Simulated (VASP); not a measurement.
# Cr: single point with r2SCAN

The system is Cr.

```
CELL_PARAMETERS angstrom
4.12392 0.00000 0.00000
-2.06196 3.57142 0.00000
0.00000 0.00000 2.49036
ATOMIC_POSITIONS crystal
Cr 0.00000 0.00000 0.00000
Cr 0.33333 0.66667 0.50000
Cr 0.66667 0.33333 0.50000
```

This isn't the form of Cr at room conditions, which is bcc.

* Program: VASP 6.6.1
* Task: single point
* Functional: r2SCAN
* Potentials or basis: VASP PAW PBE potentials, release 64 (Cr_pv)
* Cutoff: 590 eV
* k mesh: 9 × 9 × 13
* Occupations: fermi-dirac, width 0.05 eV
* Spin: collinear spin, ferromagnetic start
* Starting moments: [1.5, 1.5, 1.5] μB
* Dipole correction: no
* Second try: not_converged
* Further INCAR settings: ALGO = All; EDIFF = 1e-06; NBANDS = 29

```yaml
Pressure: 0.5 GPa
Net_moment: 3.59 μB per cell
Site_moments: Cr +2.44, +0.52 (each value once) μB
Valence_electrons_inside_the_program's_atomic_spheres: Cr 11.11, 11.25 (each value once)
```

Stress tensor (GPa, compression positive):
```
0.62 0.00 0.00
0.00 0.62 0.00
0.00 0.00 0.38
```

Levels at points of the mesh, in eV from the Fermi level:
Spin up:
```tsv
k point	band 17	band 18	band 19	band 20	band 21	band 22	band 23	band 24
(0.00, 0.00, 0.00)	-1.80	-0.75	-0.75	-0.40	-0.40	0.44	0.44	1.47
```
Spin down:
```
           k point  band 13  band 14  band 15  band 16  band 17  band 18  band 19  band 20
(0.00, 0.00, 0.00)    -1.83    -1.46    -1.44    -1.44     0.37     0.80     0.80     1.18
```

It took 26 min on 4 MPI ranks on Intel(R) Xeon(R) Platinum 8259CL CPU @ 2.50GHz (Skylake/Cascade Lake), with other jobs on the host, peak memory 0.47 GiB a rank.

Caveat: the PAW data sets were made with another functional, which shifts forces and pressure a little.
